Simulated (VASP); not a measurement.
# H8C5S3O3 in VASP: further runs

Runs on H8C5S3O3. Level: PBE+D3(BJ). Tasks: single point.

Everything below comes from runs of VASP 6.6.1. Logs are shortened: lines on timing, memory, paths and dates and some standing lists are left out, and cuts for length are marked.

## 1. The cell of the first run

The cell holds a disordered packing, 38 atoms: a = 9.086 Å, b = 9.086 Å, c = 9.086 Å, α = 90.00°, β = 90.00°, γ = 90.00°.

## 2. Single point, PBE+D3(BJ)

Input file INCAR:

```
PREC = Accurate
ENCUT = 520
EDIFF = 1E-6
ISMEAR = -1
SIGMA = 0.05
LREAL = Auto
LASPH = True
NELM = 100
ALGO = Normal
ISIF = 2
LWAVE = False
LCHARG = True
GGA = PE
IVDW = 12
LELF = True
LVHAR = True
NBANDS = 89
```

Input file KPOINTS:

```
Automatic mesh
0
Gamma
  1 1 1
```

Input file POSCAR:

```
H8C5S3O3
1.0
    9.0856030000      0.0000000000      0.0000000000
    0.0000000000      9.0856030000      0.0000000000
    0.0000000000      0.0000000000      9.0856030000
C H O S
10 16 6 6
Direct
    0.6265066999      0.7907068857     -0.0241969780
    0.2739462273      0.3239543085      0.6999430592
    0.1560881716      0.8196638994      0.2835008394
    0.9185829352      0.1451717317      0.3688396444
    0.8822750707      0.4719896948      0.9553073819
    0.0305456876      0.0354772084      0.8057992207
    0.2946793080      0.7138026735      0.7421021368
    0.8805142182      0.6428805796      0.5231844005
    0.6117015303      0.1753399109      0.8519395243
    0.5073443776      0.4908296510      0.3394977909
    0.7282715448      0.8509763472     -0.0011756299
    0.5844885247      0.7410415296      0.0771144874
    0.6483482329      0.7048321244     -0.1058066479
    0.5440090756      0.8669251060     -0.0678292428
    0.3731886788      0.3920888142      0.7050400167
    0.2296685319      0.3097510943      0.8111644787
    0.3017014064      0.2165293983      0.6529525371
    0.1916167811      0.3777564985      0.6303317904
    0.1520135060      0.8715179634      0.3922007459
    0.0459390800      0.8208597350      0.2343458114
    0.1950313947      0.7061408808      0.2946105494
    0.2321904079      0.8806405795      0.2124116877
    0.8468286257      0.1835017493      0.2798716594
    1.0323898081      0.1394183494      0.3297701204
    0.8834874429      0.0359310086      0.4054805715
    0.9121728485      0.2226503323      0.4608237606
    0.8522376428      0.4562262828      0.8312648092
    0.0617825342      0.0024256302      0.6856141835
    0.3600171720      0.7278589702      0.6322339964
    0.9663295414      0.5518623033      0.4925681350
    0.6456875830      0.1318647965      0.7357658328
    0.4501710431      0.5889850756      0.2790329762
    0.9228394665      0.4927374318      1.1215196115
   -0.0097539050      0.0796664256      0.9675387078
    0.2087130753      0.6947401084      0.8903708768
    0.7652347638      0.7647124641      0.5631303299
    0.5667198709      0.2322530878      1.0081972432
    0.5844990957      0.3583575693      0.4185114818
```

Potentials or basis: VASP PAW PBE potentials, release 64 (C, H, O, S).

The run is started by

```console
> cat potpaw_PBE.64/C/POTCAR potpaw_PBE.64/H/POTCAR potpaw_PBE.64/O/POTCAR potpaw_PBE.64/S/POTCAR > POTCAR
> mpirun -np 1 vasp_gam > vasp.out
```

OUTCAR:

```text
PREC = Accurate
   ENCUT = 520
   EDIFF = 1E-6
   ISMEAR = -1
   LREAL = Auto
   LASPH = True
   NELM = 100
   ISIF = 2
   GGA = PE
   IVDW = 12
 IVDW          = 12

 ion  position               nearest neighbor table
   1  0.627  0.791  0.976-  12 1.09  13 1.09  11 1.09  14 1.09
   2  0.274  0.324  0.700-  15 1.09  18 1.09  17 1.09  16 1.10
   3  0.156  0.820  0.284-  19 1.09  21 1.10  20 1.10  22 1.10
   4  0.919  0.145  0.369-  26 1.09  25 1.09  24 1.09  23 1.10
   5  0.882  0.472  0.955-  27 1.17  33 1.57
   6  0.031  0.035  0.806-  28 1.17  34 1.57
   7  0.295  0.714  0.742-  29 1.17  35 1.57
   8  0.881  0.643  0.523-  30 1.17  36 1.57
   9  0.612  0.175  0.852-  31 1.17  37 1.57
  10  0.507  0.491  0.339-  32 1.17  38 1.57
  11  0.728  0.851  0.999-   1 1.09
  12  0.584  0.741  0.077-   1 1.09
  13  0.648  0.705  0.894-   1 1.09
  14  0.544  0.867  0.932-   1 1.09
  15  0.373  0.392  0.705-   2 1.09
  16  0.230  0.310  0.811-   2 1.10
[... 20 lines left out ...]
  37  0.567  0.232  0.008-   9 1.57
  38  0.584  0.358  0.419-  10 1.57

  LATTYP: Found a simple cubic cell.
 ALAT       =     9.0856030000

  Lattice vectors:

 A1 = (   9.0856030000,   0.0000000000,   0.0000000000)
 A2 = (   0.0000000000,   9.0856030000,   0.0000000000)
 A3 = (   0.0000000000,   0.0000000000,   9.0856030000)

Analysis of symmetry for initial positions (statically):
=====================================================================
 Subroutine PRICEL returns:
 Original cell was already a primitive cell.

 Routine SETGRP: Setting up the symmetry group for a
 simple cubic supercell.

 Subroutine GETGRP returns: Found  1 space group operations
 (whereof  1 operations were pure point group operations)
 out of a pool of 48 trial point group operations.

The static configuration has the point symmetry C_1 .

Analysis of symmetry for dynamics (positions and initial velocities):
=====================================================================
 Subroutine PRICEL returns:
 Original cell was already a primitive cell.

 Routine SETGRP: Setting up the symmetry group for a
 simple cubic supercell.

 Subroutine GETGRP returns: Found  1 space group operations
 (whereof  1 operations were pure point group operations)
 out of a pool of 48 trial point group operations.

The dynamic configuration has the point symmetry C_1 .

 Subroutine INISYM returns: Found  1 space group operations
 (whereof  1 operations are pure point group operations),
 and found     1 'primitive' translations

----------------------------------------------------------------------------------------

                                     Primitive cell

  volume of cell :     750.0000

  direct lattice vectors                    reciprocal lattice vectors
     9.085603000  0.000000000  0.000000000     0.110064241  0.000000000  0.000000000
     0.000000000  9.085603000  0.000000000     0.000000000  0.110064241  0.000000000
     0.000000000  0.000000000  9.085603000     0.000000000  0.000000000  0.110064241

  length of vectors
     9.085603000  9.085603000  9.085603000     0.110064241  0.110064241  0.110064241

  position of ions in fractional coordinates (direct lattice)
     0.626506700  0.790706886  0.975803022
     0.273946227  0.323954308  0.699943059
     0.156088172  0.819663899  0.283500839
     0.918582935  0.145171732  0.368839644
     0.882275071  0.471989695  0.955307382
     0.030545688  0.035477208  0.805799221
[... 30 lines left out ...]
     0.566719871  0.232253088  0.008197243
     0.584499096  0.358357569  0.418511482

  ion indices of the primitive-cell ions
   primitive index   ion index
                 1           1
                 2           2
                 3           3
                 4           4
                 5           5
                 6           6
[... 30 lines left out ...]
                37          37
                38          38

----------------------------------------------------------------------------------------

 KPOINTS: Automatic mesh

Automatic generation of k-mesh.
 Grid dimensions read from file:
 generate k-points for:    1    1    1

 Generating k-lattice:

  Cartesian coordinates                     Fractional coordinates (reciprocal lattice)
     0.110064241  0.000000000  0.000000000     1.000000000  0.000000000  0.000000000
     0.000000000  0.110064241  0.000000000     0.000000000  1.000000000  0.000000000
     0.000000000  0.000000000  0.110064241     0.000000000  0.000000000  1.000000000

  Length of vectors
     0.110064241  0.110064241  0.110064241

  Shift w.r.t. Gamma in fractional coordinates (k-lattice)
     0.000000000  0.000000000  0.000000000

 Subroutine IBZKPT returns following result:
 ===========================================

 Found      1 irreducible k-points:

 Following reciprocal coordinates:
            Coordinates               Weight
  0.000000  0.000000  0.000000      1.000000
   k-points           NKPTS =      1   k-points in BZ     NKDIM =      1   number of bands    NBANDS=     89
   number of dos      NEDOS =    301   number of ions     NIONS =     38
   total plane-waves  NPLWV = 343000
   dimension x,y,z NGX =    70 NGY =   70 NGZ =   70
   dimension x,y,z NGXF=   140 NGYF=  140 NGZF=  140
   ions per type =              10  16   6   6
   NGX,Y,Z   is equivalent  to a cutoff of  12.81, 12.81, 12.81 a.u.
   NGXF,Y,Z  is equivalent  to a cutoff of  25.62, 25.62, 25.62 a.u.
 SYSTEM =  unknown system
   PREC   = accura    normal or accurate (medium, high low for compatibility)
   ISTART =      0    job   : 0-new  1-cont  2-samecut
   ICHARG =      2    charge: 1-file 2-atom 10-const
   ISPIN  =      1    spin polarized calculation?
   LNONCOLLINEAR =      F non collinear calculations
   LSORBIT =      F    spin-orbit coupling
   LASPH  =      T    aspherical Exc in radial PAW
   ENCUT  =  520.0 eV  38.22 Ry    6.18 a.u.  16.89 16.89 16.89*2*pi/ulx,y,z
   NELM   =    100;   NELMIN=  2; NELMDL= -5     # of ELM steps
   EDIFF  = 0.1E-05   stopping-criterion for ELM
   LREAL  =      T    real-space projection
   EDIFFG = 0.1E-04   stopping-criterion for IOM
   NSW    =      0    number of steps for IOM
   IBRION =     -1    ionic relax: 0-MD 1-quasi-New 2-CG
   NFREE  =      0    steps in history (QN), initial steepest desc. (CG)
   ISIF   =      2    stress and relaxation
   ISYM   =      2    0-nonsym 1-usesym 2-fastsym
   POTIM  = 0.5000    time-step for ionic-motion
   TEBEG  =    0.0;   TEEND  =   0.0 temperature during run
   PSTRESS=    0.0 pullay stress
   NELECT =     128.0000    total number of electrons
   NUPDOWN=      -1.0000    fix difference up-down
   EMIN   =  10.00;   EMAX   =-10.00  energy-range for DOS
   EFERMI =   0.00;   METHOD = LEGACY
   ISMEAR =    -1;   SIGMA  =   0.05  broadening in eV -4-tet -1-fermi 0-gaus
   EFERMI_NEDOS =   21; number of points for ismear=-14 and -15
   IALGO  =     38    algorithm
   IMIX   =      4    mixing-type and parameters
     AMIX     =   0.40;   BMIX     =  1.00
     AMIX_MAG =   1.60;   BMIX_MAG =  1.00
  volume/ion in A,a.u.               =      19.74       133.19
  Fermi-wavevector in a.u.,A,eV,Ry     =   0.908081  1.716024 11.219505  0.824610
  Thomas-Fermi vector in A             =   2.031964
   LORBIT       =      0    0 simple, 1 ext, 2 COOP (PROOUT), +10 PAW based schemes
   GGA     = PE    functional components
   LHFCALC =     F    Hartree Fock is set to
   AEXX    =    0.0000 exact exchange contribution
   IVDW    =    12    specifies the selected vdW correction
   LEPSILON=     F    determine dielectric tensor
   LRPA    =     F    only Hartree local field effects (RPA)
 non-spin polarized calculation
  energy-cutoff  :      520.00
  volume of cell :      750.00
 maximum number of plane-waves:     10099
 NGX is ok and might be reduce to    70
   NGX = 33   NGY = 33   NGZ = 33

 number of electron     128.0000006 magnetization

 Free energy of the ion-electron system (eV)
  ---------------------------------------------------
  ext. energy  EPLUGINS =         0.00000000
  ---------------------------------------------------
  free energy    TOTEN  =      -215.32965954 eV

  energy without entropy =     -215.32965954  energy(sigma->0) =     -215.32965954

 E-fermi :  -2.5027     XC(G=0):  -6.0526

 val. band max:       -3.7814269328   @ k =   0.0000   0.0000   0.0000
 cond. band min:       1.2693179804   @ k =   0.0000   0.0000   0.0000
 fundamental gap:      5.0507449132
 Fermi energy:        -2.5026866008

 k-point     1 :       0.0000    0.0000    0.0000
  band No.  band energies     occupation
      1     -25.1657      2.00000
      2     -25.1468      2.00000
      3     -25.1050      2.00000
      4     -25.0671      2.00000
      5     -25.0412      2.00000
      6     -25.0191      2.00000
[... 68 lines left out ...]
     75       1.6971      0.00000
     76       1.7070      0.00000
 [bands above 76 left out]

------------------------ aborting loop because EDIFF is reached ----------------------------------------

 Edisp (eV)   -1.95929

 E8    (eV) :    -0.5380

  FORCE on cell =-STRESS in cart. coord.  units (eV):
  Direction    XX          YY          ZZ          XY          YZ          ZX
  --------------------------------------------------------------------------------------
  -------------------------------------------------------------------------------------
  Total      -0.60293    -0.33093     0.11451    -0.24330    -0.03721    -0.31234
  in kB      -1.28800    -0.70695     0.24461    -0.51975    -0.07949    -0.66723
  external pressure =       -0.58 kB  Pullay stress =        0.00 kB

 VOLUME and BASIS-vectors are now :
 -----------------------------------------------------------------------------
  energy-cutoff  :      520.00
  volume of cell :      750.00
      direct lattice vectors                 reciprocal lattice vectors
     9.085603000  0.000000000  0.000000000     0.110064241  0.000000000  0.000000000
     0.000000000  9.085603000  0.000000000     0.000000000  0.110064241  0.000000000
     0.000000000  0.000000000  9.085603000     0.000000000  0.000000000  0.110064241

 POSITION                                       TOTAL-FORCE (eV/Angst)
 -----------------------------------------------------------------------------------
      5.69219      7.18405      8.86576        -0.009953      0.000375     -0.005709
      2.48897      2.94332      6.35940         0.003734     -0.000738      0.006170
      1.41816      7.44714      2.57578         0.002112     -0.031828     -0.009687
      8.34588      1.31897      3.35113        -0.024325      0.029136     -0.028575
      8.01600      4.28831      8.67954         0.235380      0.116168      0.931637
      0.27753      0.32233      7.32117        -0.203809      0.248694      0.883594
[... 30 lines left out ...]
      5.14899      2.11016      0.07448         0.058017     -0.087703     -0.238288
      5.31053      3.25589      3.80243        -0.148207      0.263098     -0.125325
 -----------------------------------------------------------------------------------
    total drift:                                0.011166      0.004182     -0.003333

  FREE ENERGIE OF THE ION-ELECTRON SYSTEM (eV)
  ---------------------------------------------------
  free  energy   TOTEN  =      -217.2889543989 eV

  energy  without entropy=     -217.2889543988  energy(sigma->0) =     -217.28895440
```

It took 4.1 min on 1 thread of Intel Xeon Platinum 8375C at 2.90GHz (Ice Lake), shared host; peak memory 0.67 GiB.

Results:

```
Free energy                : -217.2890 eV
Pressure                   : -0.1 GPa
Largest force              : 0.968 eV/Å
Band gap on the k mesh     : 5.05 eV
Dispersion energy per atom : -0.052 eV
```

Forces in eV/Å, atoms in the order of the input:
```
C   -0.010  0.000 -0.006
C    0.004 -0.001  0.006
C    0.002 -0.032 -0.010
C   -0.024  0.029 -0.029
C    0.235  0.116  0.932
C   -0.204  0.249  0.884
C   -0.458 -0.113  0.823
C   -0.632  0.664  0.224
C   -0.246  0.314  0.863
C    0.399 -0.689  0.399
H    0.037  0.014  0.011
H   -0.006 -0.008  0.023
H   -0.001 -0.027 -0.030
H   -0.025  0.013 -0.011
H    0.020  0.013 -0.001
H   -0.010 -0.002  0.025
H    0.008 -0.028 -0.014
H   -0.033  0.019 -0.022
H    0.005  0.010  0.017
H   -0.018  0.003 -0.006
H   -0.021  0.028 -0.001
H   -0.006  0.003  0.009
H   -0.011 -0.005 -0.028
H    0.044 -0.003 -0.014
H   -0.010 -0.026  0.018
H    0.010  0.029  0.048
O   -0.162 -0.083 -0.666
O    0.156 -0.179 -0.617
O    0.330  0.076 -0.574
O    0.397 -0.401 -0.136
O    0.174 -0.230 -0.623
O   -0.228  0.421 -0.263
S   -0.064 -0.033 -0.276
S    0.056 -0.075 -0.264
S    0.149  0.032 -0.247
S    0.234 -0.273 -0.085
S    0.058 -0.088 -0.238
S   -0.148  0.263 -0.125
```

Caveat: the k points lie up to 0.69 Å⁻¹ apart.

## 3. Single point, PBE+D3(BJ)

Input file INCAR:

```
PREC = Accurate
ENCUT = 520
EDIFF = 1E-6
ISMEAR = -1
SIGMA = 0.05
LREAL = Auto
LASPH = T
NELM = 80
ALGO = Normal
ISIF = 2
LWAVE = F
LCHARG = T
GGA = PE
IVDW = 12
LELF = T
LVHAR = T
NBANDS = 89
```

Input file KPOINTS:

```
regular mesh
0
Gamma
  1 1 1
```

Input file POSCAR:

```
H8C5S3O3
1.0
    9.0856030000      0.0000000000      0.0000000000
    0.0000000000      9.0856030000      0.0000000000
    0.0000000000      0.0000000000      9.0856030000
C H O S
10 16 6 6
Direct
    0.6324951685      0.7849341425      0.0070771307
    0.2755458278      0.3184158498      0.6913355118
    0.1607268114      0.8176012093      0.2610063416
    0.9289972278      0.1346195734      0.3607465569
    0.8870407391      0.4776237747      0.9504487484
    0.0245003001      0.0365853538      0.8087630507
    0.2848682691      0.7096502015      0.7496255339
    0.8893630946      0.6493239909      0.5268885290
    0.6004444614      0.1793827003      0.8747135441
    0.5090691284      0.4853612908      0.3407038586
    0.7391143989      0.8470764131     -0.0144514349
    0.6177795794      0.7592781679      0.1209275818
    0.6612769675      0.6814627494     -0.0523355467
    0.5412519125      0.8445559420     -0.0465131483
    0.3819229169      0.3722262573      0.6928323855
    0.2142620583      0.3358500256      0.7948179114
    0.2927378623      0.2006361053      0.6761136272
    0.2150985466      0.3698598761      0.6028988940
    0.1232829566      0.8570152141      0.3685280988
    0.0672052257      0.7955773546      0.1894095527
    0.2522562344      0.7303422789      0.2670598748
    0.2217574332      0.9034072917      0.2077902810
    0.8274189396      0.1545301946      0.3050650573
    1.0195580855      0.1366777747      0.2709671554
    0.9180348294      0.0334044972      0.4234171359
    0.9362614677      0.2277889536      0.4306483565
    0.8517871626      0.4588248023      0.8292570124
    0.0388306643      0.0190521202      0.6828165395
    0.3536694262      0.7081753407      0.6375361107
    0.9804522606      0.5608103282      0.4997466871
    0.6428302007      0.1441401303      0.7543252770
    0.4381107121      0.5760101999      0.2760191041
    0.9197958572      0.4965548242      1.1197715771
   -0.0025975161      0.0705071529      0.9776676353
    0.1968719082      0.7017696019      0.8938427092
    0.7656398810      0.7610612086      0.5614156815
    0.5636499856      0.2316191892      1.0288915331
    0.5987714850      0.3687592337      0.4263998768
```

Potentials or basis: VASP PAW PBE potentials, release 64 (C, H, O, S).

The run is started by

```console
> cat potpaw_PBE.64/C/POTCAR potpaw_PBE.64/H/POTCAR potpaw_PBE.64/O/POTCAR potpaw_PBE.64/S/POTCAR > POTCAR
> mpirun -np 1 vasp_gam > vasp.out
```

Wall time 3.8 min (1 thread of Intel Xeon Platinum 8375C at 2.90GHz (Ice Lake), shared host); peak memory 0.67 GiB.

Results (log left out):

```
Free energy                : -216.4608 eV
Pressure                   : -0.2 GPa
Largest force              : 4.185 eV/Å
Band gap on the k mesh     : 4.87 eV
Dispersion energy per atom : -0.052 eV
```

Forces on the atoms (eV/Å):
```
C    1.877  0.097 -1.912
C   -0.126 -0.002  0.587
C    1.405 -0.814  0.165
C    0.968 -0.242 -1.724
C    0.070  0.048  2.328
C   -0.560  0.687  1.885
C    1.359 -0.324 -2.308
C    0.453 -0.690 -0.184
C    1.691 -0.900 -3.721
C   -1.370  1.699 -1.059
H   -1.041 -0.083  0.621
H   -0.244  0.109  0.789
H   -0.769  0.245  0.166
H    0.127 -0.313  0.304
H    0.406  0.192  0.329
H    0.273  0.054 -0.130
H   -0.115 -0.116 -0.263
H   -0.443 -0.108 -0.509
H    0.136 -0.205  0.044
H   -0.093 -0.535  0.009
H   -1.783  0.538  0.169
H    0.237  1.116 -0.313
H   -0.992 -0.125 -0.755
H   -1.002 -0.231  1.543
H    0.361 -0.207 -0.018
H    0.638  0.889  0.964
O   -0.160 -0.128 -1.601
O    0.312 -0.386 -0.940
O   -0.792  0.216  1.358
O   -0.128  0.256  0.057
O   -0.953  0.353  1.792
O    1.249 -1.496  0.899
S    0.109 -0.027 -0.690
S    0.204 -0.283 -0.983
S   -0.490  0.085  0.876
S   -0.343  0.414  0.131
S   -0.720  0.527  1.893
S    0.251 -0.312  0.195
```

Stress tensor (GPa, compression positive):
```
-0.67  0.46  0.60
 0.46  0.05  0.33
 0.60  0.33  0.14
```

Levels at points of the mesh, in eV from the valence-band top:
| k point | band 60 | band 61 | band 62 | band 63 | band 64 | band 65 | band 66 | band 67 | band 68 | band 69 |
| --- | --- | --- | --- | --- | --- | --- | --- | --- | --- | --- |
| (0.00, 0.00, 0.00) | -0.18 | -0.16 | -0.13 | -0.07 | 0.00 | 4.87 | 4.91 | 5.02 | 5.05 | 5.07 |

Caveat: the k points lie up to 0.69 Å⁻¹ apart.
